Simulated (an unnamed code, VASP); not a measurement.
## Al2Cu: VASP beside the unnamed code

INCAR

```
SYSTEM = Al2Cu
  PREC = Accurate
  ENCUT = 520
  EDIFF = 1E-6
  ISMEAR = 0
  SIGMA = 0.15
  LREAL = .False.
  LASPH = .True.
  NELM = 60
  ALGO = Fast
  ISIF = 2
  LWAVE = .False.
  LCHARG = .False.
  GGA = PE
  NBANDS = 26
```

The input KPOINTS:

```
regular mesh
0
Gamma
  10 10 10
  0 0 0
```

File POSCAR:

```
Al2Cu
1.0
   -3.0564000000      3.0564000000      2.3924500000
    3.0564000000     -3.0564000000      2.3924500000
    3.0564000000      3.0564000000     -2.3924500000
Al Cu
4 2
Direct
    0.1587211657      0.6587211657      0.8174423314
    0.6587211657      0.8412788343      0.5000000000
    0.8412788343      0.3412788343      0.1825576686
    0.3412788343      0.1587211657      0.5000000000
    0.7500000000      0.7500000000      0.0000000000
    0.2500000000      0.2500000000      0.0000000000
```

Input for the unnamed code:

```yaml
crystal:
  lattice:
    - [-3.0564, 3.0564, 2.39245]
    - [3.0564, -3.0564, 2.39245]
    - [3.0564, 3.0564, -2.39245]
  atoms:
    - { symbol: Al, position: [0.1587211657, 0.6587211657, 0.8174423314] }
    - { symbol: Al, position: [0.6587211657, 0.8412788343, 0.5] }
    - { symbol: Al, position: [0.8412788343, 0.3412788343, 0.1825576686] }
    - { symbol: Al, position: [0.3412788343, 0.1587211657, 0.5] }
    - { symbol: Cu, position: [0.75, 0.75, 0.0] }
    - { symbol: Cu, position: [0.25, 0.25, 0.0] }
basis:
  ecutwfc: 520.0
kpoints:
  mp_grid: { grid: [10, 10, 10] }
hamiltonian:
  xc: pbe
  pseudopotentials: { kind: paw, paw: { folder: soft_1 } }
scf:
  occupations: { method: gaussian, width: 0.15 }
output:
  forces: true
  stress: true
  eigenvalues: true
  write_density: true
  write_potential: true
  elf: true
  volumetric_format: npy
```

Alike in both runs: task single point; functional PBE; k mesh 10 × 10 × 10; occupations gaussian, width 0.15 eV; no spin polarisation.

```csv
,VASP,unnamed code
version,VASP 6.6.1,unnamed code
potentials or method,"VASP PAW PBE potentials, release 64 (Al, Cu)","scalar-relativistic, plane waves, PAW"
plane-wave cutoff (eV),520,520
valence electrons in the cell,34,50
```

VASP gave:

| Quantity | Value |
| --- | --- |
| gap on the k mesh at the Fermi level (eV) | none |
| pressure (GPa) | 0.2 |
| traceless stress, the component that is largest in VASP (GPa) | 2.74 |
| rms of the force components (eV/Å) | 0.041 |

Problem. What did the unnamed code give for the same quantities?

Solution. gap on the k mesh at the Fermi level (eV): none; pressure (GPa): 0.1; traceless stress, the component that is largest in VASP (GPa): 2.73; rms of the force components (eV/Å): 0.040.

Atom by atom the forces differ by 0.001 eV/Å (rms over components). A gap of «none» marks a metal or a gap that the smearing closes. VASP's potentials hold 34 valence electrons a cell and the unnamed code's 50, so a difference there can come from the potentials and not from the codes.

Time and hardware:

- unnamed code: 4.8 s of wall time on 4 threads of an Intel Xeon 6975P-C (Granite Rapids), started by `dft run input.yaml --threads 4 --pin off --max-ram 8192MiB --backend cpu --events-out ev --progress --plain --runs-dir out`.

Each time is that of a single run on a shared host, so it is rough. A run may also have computed things that aren't shown. The unnamed code was a development build. These times show the scale of the cost.
